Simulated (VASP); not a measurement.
# W in VASP: single point with PBE

Aim: the single point of W with PBE.

Everything below comes from runs of VASP 6.6.1. Logs are shortened: lines on timing, memory, paths and dates and some standing lists are left out, and cuts for length are marked.

**1. The cell of the first run**

The cell holds a slab with vacuum, 4 atoms: a = 3.229 Å, b = 3.229 Å, c = 25.118 Å, α = 90.00°, β = 90.00°, γ = 90.00°.

**2. Single point, PBE**

INCAR reads:

```
PREC = Accurate ; ENCUT = 400
EDIFF = 1E-6 ; ISMEAR = 1
SIGMA = 0.1 ; LREAL = F
LASPH = T ; NELM = 120
ALGO = Normal ; ISIF = 2
LWAVE = F ; LCHARG = T
LDIPOL = T ; IDIPOL = 3
DIPOL = 0.5 0.5 0.649 ; GGA = PE
LELF = T ; LVHAR = T
LVACPOTAV = T ; NBANDS = 36
GGA_COMPAT = F ; NELMDL = -8
```

KPOINTS reads:

```
regular mesh
0
Gamma
  16 16 1
```

POSCAR reads:

```
W
1.0
    3.2288346157      0.0000000000      0.0000000000
    0.0000000000      3.2288346157      0.0000000000
    0.0000000000      0.0000000000     25.1184629483
W
4
Direct
    0.0000000000      0.0000000000      0.5589329883
    0.5000000000      0.5000000000      0.6171276452
    0.0000000000      0.0000000000      0.6831731552
    0.5000000000      0.5000000000      0.7364928438
```

Potentials or basis: VASP PAW PBE potentials, release 64 (W_sv).

The run is started by

```
$ cat potpaw_PBE.64/W_sv/POTCAR > POTCAR
$ mpirun -np 1 vasp_std > vasp.out
```

OUTCAR:

```text
PREC = Accurate
   ENCUT = 400
   EDIFF = 1E-6
   ISMEAR = 1
   LREAL = F
   LASPH = T
   NELM = 120
   ISIF = 2
   GGA = PE
   NELMDL = -8

 ion  position               nearest neighbor table
   1  0.000  0.000  0.559-   2 2.71   2 2.71   2 2.71   2 2.71   3 3.12
   2  0.500  0.500  0.617-   1 2.71   1 2.71   1 2.71   1 2.71   3 2.82   3 2.82   3 2.82   3 2.82
                             4 3.00
   3  0.000  0.000  0.683-   4 2.65   4 2.65   4 2.65   4 2.65   2 2.82   2 2.82   2 2.82   2 2.82
                             1 3.12
   4  0.500  0.500  0.736-   3 2.65   3 2.65   3 2.65   3 2.65   2 3.00

  LATTYP: Found a simple tetragonal cell.
 ALAT       =     3.2288346157
 C/A-ratio  =     7.7794207316

  Lattice vectors:

 A1 = (   3.2288346157,   0.0000000000,   0.0000000000)
 A2 = (   0.0000000000,   3.2288346157,   0.0000000000)
 A3 = (   0.0000000000,   0.0000000000,  25.1184629483)

Analysis of symmetry for initial positions (statically):
=====================================================================
 Subroutine PRICEL returns:
 Original cell was already a primitive cell.

 Routine SETGRP: Setting up the symmetry group for a
 simple tetragonal supercell.

 Subroutine GETGRP returns: Found  8 space group operations
 (whereof  8 operations were pure point group operations)
 out of a pool of 16 trial point group operations.

The static configuration has the point symmetry C_4v.

Analysis of symmetry for dynamics (positions and initial velocities):
=====================================================================
 Subroutine PRICEL returns:
 Original cell was already a primitive cell.

 Routine SETGRP: Setting up the symmetry group for a
 simple tetragonal supercell.

 Subroutine GETGRP returns: Found  8 space group operations
 (whereof  8 operations were pure point group operations)
 out of a pool of 16 trial point group operations.

The dynamic configuration has the point symmetry C_4v.

 Subroutine INISYM returns: Found  8 space group operations
 (whereof  8 operations are pure point group operations),
 and found     1 'primitive' translations

----------------------------------------------------------------------------------------

                                     Primitive cell

  volume of cell :     261.8693

  direct lattice vectors                    reciprocal lattice vectors
     3.228834616  0.000000000  0.000000000     0.309709266  0.000000000  0.000000000
[... 95 lines left out ...]
   NFREE  =      0    steps in history (QN), initial steepest desc. (CG)
   ISIF   =      2    stress and relaxation
   ISYM   =      2    0-nonsym 1-usesym 2-fastsym
   POTIM  = 0.5000    time-step for ionic-motion
   TEBEG  =    0.0;   TEEND  =   0.0 temperature during run
   PSTRESS=    0.0 pullay stress
   NELECT =      56.0000    total number of electrons
   NUPDOWN=      -1.0000    fix difference up-down
   EMIN   =  10.00;   EMAX   =-10.00  energy-range for DOS
   EFERMI =   0.00;   METHOD = LEGACY
   ISMEAR =     1;   SIGMA  =   0.10  broadening in eV -4-tet -1-fermi 0-gaus
   EFERMI_NEDOS =   21; number of points for ismear=-14 and -15
   IALGO  =     38    algorithm
   IMIX   =      4    mixing-type and parameters
     AMIX     =   0.40;   BMIX     =  1.00
     AMIX_MAG =   1.60;   BMIX_MAG =  1.00
  volume/ion in A,a.u.               =      65.47       441.80
  Fermi-wavevector in a.u.,A,eV,Ry     =   0.978985  1.850013 13.039977  0.958411
  Thomas-Fermi vector in A             =   2.109803
   LORBIT       =      0    0 simple, 1 ext, 2 COOP (PROOUT), +10 PAW based schemes
   GGA     = PE    functional components
   LHFCALC =     F    Hartree Fock is set to
   AEXX    =    0.0000 exact exchange contribution
   IVDW    =     0    specifies the selected vdW correction
   LEPSILON=     F    determine dielectric tensor
   LRPA    =     F    only Hartree local field effects (RPA)
 non-spin polarized calculation
 Methfessel and Paxton  Order N= 1 SIGMA  =   0.10
  energy-cutoff  :      400.00
  volume of cell :      261.87
 maximum number of plane-waves:      4793
 NGX is ok and might be reduce to    24
   NGX = 11   NGY = 11   NGZ = 81

 dipolmoment           0.000000      0.000000      0.001381 electrons x Angstroem

 number of electron      56.0000002 magnetization

 dipolmoment           0.000000      0.000000     -0.000908 electrons x Angstroem

 Free energy of the ion-electron system (eV)
  ---------------------------------------------------
  ext. energy  EPLUGINS =         0.00000000
  ---------------------------------------------------
  free energy    TOTEN  =       -46.59420800 eV

  energy without entropy =      -46.59329177  energy(sigma->0) =      -46.59390259

 E-fermi :  -0.2955     XC(G=0):  -4.2831

 val. band max:       -0.3011331608   @ k =   0.2500   0.2500   0.0000
 cond. band min:      -0.2844107550   @ k =   0.5000   0.3125   0.0000
 fundamental gap:      0.0167224057
 Fermi energy:        -0.2954649065

 k-point     1 :       0.0000    0.0000    0.0000
  band No.  band energies     occupation
      1     -74.2078      2.00000
      2     -74.1364      2.00000
      3     -74.0513      2.00000
      4     -73.9452      2.00000
      5     -38.6335      2.00000
      6     -38.6335      2.00000
[... 925 lines left out ...]
     35       2.7318      0.00000
     36       2.7994      0.00000

 [... further k-points ...]

------------------------ aborting loop because EDIFF is reached ----------------------------------------

  FORCE on cell =-STRESS in cart. coord.  units (eV):
  Direction    XX          YY          ZZ          XY          YZ          ZX
  --------------------------------------------------------------------------------------
  -------------------------------------------------------------------------------------
  Total       -6.0073311     -6.0073311     -1.8964252      0.0000000     -0.0000000      0.0000000
  in kB      -36.7542436    -36.7542436    -11.6027688      0.0000000     -0.0000000      0.0000000
  external PRESSURE =     -28.3704187 kB  Pullay stress =       0.0000000 kB

 VOLUME and BASIS-vectors are now :
 -----------------------------------------------------------------------------
  energy-cutoff  :      400.00
  volume of cell :      261.87
      direct lattice vectors                 reciprocal lattice vectors
     3.228834616  0.000000000  0.000000000     0.309709266  0.000000000  0.000000000
     0.000000000  3.228834616  0.000000000     0.000000000  0.309709266  0.000000000
     0.000000000  0.000000000 25.118462948     0.000000000  0.000000000  0.039811353

 POSITION                                       TOTAL-FORCE (eV/Angst)
 -----------------------------------------------------------------------------------
      0.00000      0.00000     14.03954        -0.000000     -0.000000      1.563000
      1.61442      1.61442     15.50130        -0.000000     -0.000000     -1.871684
      0.00000      0.00000     17.16026         0.000000     -0.000000      0.361772
      1.61442      1.61442     18.49957        -0.000000      0.000000     -0.053088
 -----------------------------------------------------------------------------------
    total drift:                                0.000000      0.000000      0.000182

  FREE ENERGIE OF THE ION-ELECTRON SYSTEM (eV)
  ---------------------------------------------------
  free  energy   TOTEN  =       -46.5942080047 eV

  energy  without entropy=      -46.5932917711  energy(sigma->0) =      -46.59390259

 vacuum level on the upper side and lower side of the slab         3.772         3.788
```

OSZICAR:

```text
N       E                     dE             d eps       ncg     rms          rms(c)
DAV:   1     0.529999305491E+03    0.53000E+03   -0.32150E+04  4136   0.115E+03
DAV:   2    -0.284827253687E+02   -0.55848E+03   -0.54966E+03  3908   0.385E+02
DAV:   3    -0.499189370378E+02   -0.21436E+02   -0.20802E+02  3860   0.789E+01
[... 25 lines left out ...]
DAV:  29    -0.465941900363E+02   -0.21139E-04   -0.45039E-06  3052   0.176E-02    0.362E-03
DAV:  30    -0.465941992672E+02   -0.92309E-05   -0.11402E-06  2516   0.899E-03    0.161E-03
DAV:  31    -0.465942046684E+02   -0.54012E-05   -0.34645E-07  2256   0.333E-03    0.313E-03
DAV:  32    -0.465942073126E+02   -0.26441E-05   -0.20442E-07  2240   0.323E-03    0.971E-04
DAV:  33    -0.465942080047E+02   -0.69213E-06   -0.84314E-08  1948   0.203E-03
   1 F= -.46594208E+02 E0= -.46593903E+02  d E =-.916234E-03
```

Run time: 15 min. Hardware: 1 thread of Intel Xeon 8259CL, shared host; peak memory 0.41 GiB.

What came out:

```
Free energy            : -46.5942 eV
Largest force          : 1.872 eV/Å
Band gap on the k mesh : zero (bands 28 and 29 overlap by 1.62 eV)
```

Forces in eV/Å, atoms in the order of the input:
```
W    0.000  0.000  1.563
W    0.000  0.000 -1.872
W    0.000  0.000  0.362
W    0.000  0.000 -0.053
```

Caveat: spin-orbit coupling is left out, which moves the levels of the heavy elements.
